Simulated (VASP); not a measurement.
# GaAs (F-43m) in VASP: single point with r2SCAN

Aim: the single point of GaAs with r2SCAN.

Everything below comes from runs of VASP 6.6.1. Logs are shortened: lines on timing, memory, paths and dates and some standing lists are left out, and cuts for length are marked.

### Step 1. The cell of the first run

The structure is cubic, space group F-43m (No. 216). The conventional cell has a = 5.659 Å, b = 5.659 Å, c = 5.659 Å, α = 90.00°, β = 90.00°, γ = 90.00°. Ga (site symmetry -43m) has 4 As at 2.45 Å within 3.2 Å. As (site symmetry -43m) has 4 Ga at 2.45 Å within 3.2 Å.

### Step 2. Single point, r2SCAN

Input file POSCAR:

```
GaAs
1.0
    0.0000000000      2.8295488856      2.8295488856
    2.8295488856      0.0000000000      2.8295488856
    2.8295488856      2.8295488856      0.0000000000
Ga As
1 1
Direct
    0.0000000000      0.0000000000      0.0000000000
    0.7500000000      0.7500000000      0.7500000000
```

Input file INCAR.step1:

```
ALGO = Normal
EDIFF = 1E-5
ENCUT = 550
GGA = PE
GGA_COMPAT = F
ISMEAR = 0
LASPH = T
LCHARG = F
LREAL = F
LWAVE = T
NBANDS = 16
NELM = 120
PREC = Accurate
SIGMA = 0.01
```

Input file INCAR.step2:

```
ALGO = Normal
EDIFF = 1E-6
ENCUT = 550
GGA_COMPAT = F
ISIF = 2
ISMEAR = 0
ISTART = 1
LASPH = T
LCHARG = T
LELF = T
LMIXTAU = T
LREAL = F
LVHAR = T
LWAVE = F
METAGGA = R2SCAN
NBANDS = 16
NELM = 120
PREC = Accurate
SIGMA = 0.01
```

Input file KPOINTS:

```
k-points
0
Gamma
  12 12 12
```

Potentials or basis: VASP PAW PBE potentials, release 64 (Ga_d, As).

Run with:

```bash
$ cat potpaw_PBE.64/Ga_d/POTCAR potpaw_PBE.64/As/POTCAR > POTCAR
$ cp INCAR.step1 INCAR
$ mpirun -np 1 vasp_std > vasp.out
$ cp INCAR.step2 INCAR
$ mpirun -np 1 vasp_std > vasp.out
```

OUTCAR:

```text
EDIFF = 1E-6
   ENCUT = 550
   ISIF = 2
   ISMEAR = 0
   ISTART = 1
   LASPH = T
   LREAL = F
   METAGGA = R2SCAN
   NELM = 120
   PREC = Accurate

 ion  position               nearest neighbor table
   1  0.000  0.000  0.000-   2 2.45   2 2.45   2 2.45   2 2.45
   2  0.750  0.750  0.750-   1 2.45   1 2.45   1 2.45   1 2.45

  LATTYP: Found a face centered cubic cell.
 ALAT       =     5.6590977712

  Lattice vectors:

 A1 = (   0.0000000000,   2.8295488856,   2.8295488856)
 A2 = (   2.8295488856,   0.0000000000,   2.8295488856)
 A3 = (   2.8295488856,   2.8295488856,   0.0000000000)

Analysis of symmetry for initial positions (statically):
=====================================================================
 Subroutine PRICEL returns:
 Original cell was already a primitive cell.

 Routine SETGRP: Setting up the symmetry group for a
 face centered cubic supercell.

 Subroutine GETGRP returns: Found 24 space group operations
 (whereof 24 operations were pure point group operations)
 out of a pool of 48 trial point group operations.

The static configuration has the point symmetry T_d .

Analysis of symmetry for dynamics (positions and initial velocities):
=====================================================================
 Subroutine PRICEL returns:
 Original cell was already a primitive cell.

 Routine SETGRP: Setting up the symmetry group for a
 face centered cubic supercell.

 Subroutine GETGRP returns: Found 24 space group operations
 (whereof 24 operations were pure point group operations)
 out of a pool of 48 trial point group operations.

The dynamic configuration has the point symmetry T_d .

 Subroutine INISYM returns: Found 24 space group operations
 (whereof 24 operations are pure point group operations),
 and found     1 'primitive' translations

----------------------------------------------------------------------------------------

                                     Primitive cell

  volume of cell :      45.3087

  direct lattice vectors                    reciprocal lattice vectors
     0.000000000  2.829548886  2.829548886    -0.176706613  0.176706613  0.176706613
     2.829548886  0.000000000  2.829548886     0.176706613 -0.176706613  0.176706613
     2.829548886  2.829548886  0.000000000     0.176706613  0.176706613 -0.176706613

  length of vectors
     4.001586409  4.001586409  4.001586409     0.306064832  0.306064832  0.306064832

  position of ions in fractional coordinates (direct lattice)
     0.000000000  0.000000000  0.000000000
     0.750000000  0.750000000  0.750000000

  ion indices of the primitive-cell ions
   primitive index   ion index
                 1           1
                 2           2

----------------------------------------------------------------------------------------

 KPOINTS: k-points

Automatic generation of k-mesh.
 Grid dimensions read from file:
 generate k-points for:   12   12   12

 Generating k-lattice:

  Cartesian coordinates                     Fractional coordinates (reciprocal lattice)
    -0.014725551  0.014725551  0.014725551     0.083333333  0.000000000  0.000000000
     0.014725551 -0.014725551  0.014725551     0.000000000  0.083333333  0.000000000
     0.014725551  0.014725551 -0.014725551     0.000000000  0.000000000  0.083333333

  Length of vectors
     0.025505403  0.025505403  0.025505403

  Shift w.r.t. Gamma in fractional coordinates (k-lattice)
     0.000000000  0.000000000  0.000000000

 Subroutine IBZKPT returns following result:
 ===========================================

 Found     72 irreducible k-points:

 Following reciprocal coordinates:
            Coordinates               Weight
  0.000000  0.000000  0.000000      1.000000
  0.083333  0.000000  0.000000      8.000000
  0.166667  0.000000  0.000000      8.000000
  0.250000  0.000000  0.000000      8.000000
  0.333333  0.000000  0.000000      8.000000
  0.416667  0.000000  0.000000      8.000000
[... 16 lines left out ...]
  0.500000  0.166667  0.000000     24.000000
 -0.416667  0.166667  0.000000     24.000000
 [... further k-points ...]
   k-points           NKPTS =     72   k-points in BZ     NKDIM =     72   number of bands    NBANDS=     16
   number of dos      NEDOS =    301   number of ions     NIONS =      2
   total plane-waves  NPLWV =  32768
   dimension x,y,z NGX =    32 NGY =   32 NGZ =   32
   dimension x,y,z NGXF=    64 NGYF=   64 NGZF=   64
   ions per type =               1   1
   NGX,Y,Z   is equivalent  to a cutoff of  13.29, 13.29, 13.29 a.u.
   NGXF,Y,Z  is equivalent  to a cutoff of  26.59, 26.59, 26.59 a.u.
 SYSTEM =  unknown system
   PREC   = accura    normal or accurate (medium, high low for compatibility)
   ISTART =      1    job   : 0-new  1-cont  2-samecut
   ICHARG =      0    charge: 1-file 2-atom 10-const
   ISPIN  =      1    spin polarized calculation?
   LNONCOLLINEAR =      F non collinear calculations
   LSORBIT =      F    spin-orbit coupling
   LASPH  =      T    aspherical Exc in radial PAW
   ENCUT  =  550.0 eV  40.42 Ry    6.36 a.u.   7.65  7.65  7.65*2*pi/ulx,y,z
   NELM   =    120;   NELMIN=  2; NELMDL=  0     # of ELM steps
   EDIFF  = 0.1E-05   stopping-criterion for ELM
   LREAL  =      F    real-space projection
   EDIFFG = 0.1E-04   stopping-criterion for IOM
   NSW    =      0    number of steps for IOM
   IBRION =     -1    ionic relax: 0-MD 1-quasi-New 2-CG
   NFREE  =      0    steps in history (QN), initial steepest desc. (CG)
   ISIF   =      2    stress and relaxation
   ISYM   =      2    0-nonsym 1-usesym 2-fastsym
   POTIM  = 0.5000    time-step for ionic-motion
   TEBEG  =    0.0;   TEEND  =   0.0 temperature during run
   PSTRESS=    0.0 pullay stress
   NELECT =      18.0000    total number of electrons
   NUPDOWN=      -1.0000    fix difference up-down
   EMIN   =  10.00;   EMAX   =-10.00  energy-range for DOS
   EFERMI =   0.00;   METHOD = LEGACY
   ISMEAR =     0;   SIGMA  =   0.01  broadening in eV -4-tet -1-fermi 0-gaus
   EFERMI_NEDOS =   21; number of points for ismear=-14 and -15
   IALGO  =     38    algorithm
   IMIX   =      4    mixing-type and parameters
     AMIX     =   0.40;   BMIX     =  1.00
     AMIX_MAG =   1.60;   BMIX_MAG =  1.00
  volume/ion in A,a.u.               =      22.65       152.88
  Fermi-wavevector in a.u.,A,eV,Ry     =   1.203479  2.274245 19.706153  1.448361
  Thomas-Fermi vector in A             =   2.339231
   LORBIT       =      0    0 simple, 1 ext, 2 COOP (PROOUT), +10 PAW based schemes
   METAGGA = R2SCAN    functional components
   LHFCALC =     F    Hartree Fock is set to
   AEXX    =    0.0000 exact exchange contribution
   IVDW    =     0    specifies the selected vdW correction
   LEPSILON=     F    determine dielectric tensor
   LRPA    =     F    only Hartree local field effects (RPA)
 non-spin polarized calculation
 Gauss-broadening in eV      SIGMA  =   0.01
  energy-cutoff  :      550.00
  volume of cell :       45.31
 maximum number of plane-waves:      1363
   NGX = 15   NGY = 15   NGZ = 15

 number of electron      18.0000011 magnetization

 Free energy of the ion-electron system (eV)
  ---------------------------------------------------
  ext. energy  EPLUGINS =         0.00000000
  ---------------------------------------------------
  free energy    TOTEN  =       -27.05646854 eV

  energy without entropy =      -27.05646854  energy(sigma->0) =      -27.05646854

 E-fermi :   3.7411     XC(G=0): -10.2422

 val. band max:        3.6507256892   @ k =   0.0000   0.0000   0.0000
 cond. band min:       4.6241827900   @ k =   0.0000   0.0000   0.0000
 fundamental gap:      0.9734571008
 Fermi energy:         3.7411274043

 k-point     1 :       0.0000    0.0000    0.0000
  band No.  band energies     occupation
      1     -11.5778      2.00000
      2     -11.5778      2.00000
      3     -11.5778      2.00000
      4     -11.4887      2.00000
      5     -11.4887      2.00000
      6      -9.5386      2.00000
[... 8 lines left out ...]
     15      14.2761      0.00000
     16      14.2761      0.00000

 k-point     2 :       0.0833    0.0000    0.0000
  band No.  band energies     occupation
      1     -11.5849      2.00000
      2     -11.5761      2.00000
      3     -11.5761      2.00000
      4     -11.4888      2.00000
      5     -11.4888      2.00000
      6      -9.4526      2.00000
[... 8 lines left out ...]
     15      13.7618      0.00000
     16      13.7618      0.00000

 k-point     3 :       0.1667    0.0000    0.0000
  band No.  band energies     occupation
      1     -11.6031      2.00000
      2     -11.5715      2.00000
      3     -11.5715      2.00000
      4     -11.4888      2.00000
      5     -11.4888      2.00000
      6      -9.2024      2.00000
[... 8 lines left out ...]
     15      13.2121      0.00000
     16      13.2486      0.00000

 k-point     4 :       0.2500    0.0000    0.0000
  band No.  band energies     occupation
      1     -11.6257      2.00000
      2     -11.5657      2.00000
      3     -11.5657      2.00000
      4     -11.4883      2.00000
      5     -11.4883      2.00000
      6      -8.8131      2.00000
[... 8 lines left out ...]
     15      13.2022      0.00000
     16      13.2486      0.00000
[... 324 lines left out ...]
 k-point    22 :       0.4167    0.1667    0.0000
  band No.  band energies     occupation
      1     -11.6629      2.00000
      2     -11.5532      2.00000
      3     -11.5495      2.00000
      4     -11.4957      2.00000
      5     -11.4823      2.00000
      6      -7.9271      2.00000
[... 8 lines left out ...]
     15      15.2771      0.00000
     16      16.0765      0.00000

 k-point    23 :       0.5000    0.1667    0.0000
  band No.  band energies     occupation
      1     -11.6702      2.00000
      2     -11.5520      2.00000
      3     -11.5482      2.00000
      4     -11.4927      2.00000
      5     -11.4833      2.00000
      6      -7.5590      2.00000
[... 8 lines left out ...]
     15      15.9628      0.00000
     16      16.2081      0.00000

 k-point    24 :      -0.4167    0.1667    0.0000
  band No.  band energies     occupation
      1     -11.6704      2.00000
      2     -11.5521      2.00000
      3     -11.5491      2.00000
      4     -11.4896      2.00000
      5     -11.4858      2.00000
      6      -7.4996      2.00000
[... 8 lines left out ...]
     15      14.6178      0.00000
     16      15.4788      0.00000

 [... further k-points ...]
[... 5 lines left out ...]
  --------------------------------------------------------------------------------------
  -------------------------------------------------------------------------------------
  Total        0.1178884      0.1178884      0.1178884      0.0000000      0.0000000     -0.0000000
  in kB        4.1686960      4.1686960      4.1686960      0.0000000      0.0000000     -0.0000000
  external PRESSURE =       4.1686960 kB  Pullay stress =       0.0000000 kB

 VOLUME and BASIS-vectors are now :
 -----------------------------------------------------------------------------
  energy-cutoff  :      550.00
  volume of cell :       45.31
      direct lattice vectors                 reciprocal lattice vectors
     0.000000000  2.829548886  2.829548886    -0.176706613  0.176706613  0.176706613
     2.829548886  0.000000000  2.829548886     0.176706613 -0.176706613  0.176706613
     2.829548886  2.829548886  0.000000000     0.176706613  0.176706613 -0.176706613

 POSITION                                       TOTAL-FORCE (eV/Angst)
 -----------------------------------------------------------------------------------
      0.00000      0.00000      0.00000         0.000000      0.000000      0.000000
      4.24432      4.24432      4.24432        -0.000000     -0.000000     -0.000000
 -----------------------------------------------------------------------------------
    total drift:                                0.000000      0.000000      0.000000

  FREE ENERGIE OF THE ION-ELECTRON SYSTEM (eV)
  ---------------------------------------------------
  free  energy   TOTEN  =       -27.0564685407 eV

  energy  without entropy=      -27.0564685407  energy(sigma->0) =      -27.05646854
```

Wall time 2.7 min (1 thread of Intel Xeon 8481C, shared host); peak memory 0.22 GiB.

Results:

```yaml
Free_energy: -27.0565 eV
Pressure: 0.4 GPa
Band_gap_on_the_k_mesh: 0.97 eV
```

Levels at points of the mesh, in eV from the valence-band top:
```tsv
k point	band 7	band 8	band 9	band 10	band 11	band 12
(0.00, 0.00, 0.00)	0.00	0.00	0.00	0.97	4.04	4.04
(0.50, 0.00, 0.00)	-6.80	-1.18	-1.18	1.35	4.99	4.99
(0.50, 0.50, 0.00)	-6.98	-2.77	-2.77	1.76	1.95	10.84
```

Caveat: the PAW data sets were made with another functional, which shifts forces and pressure a little.
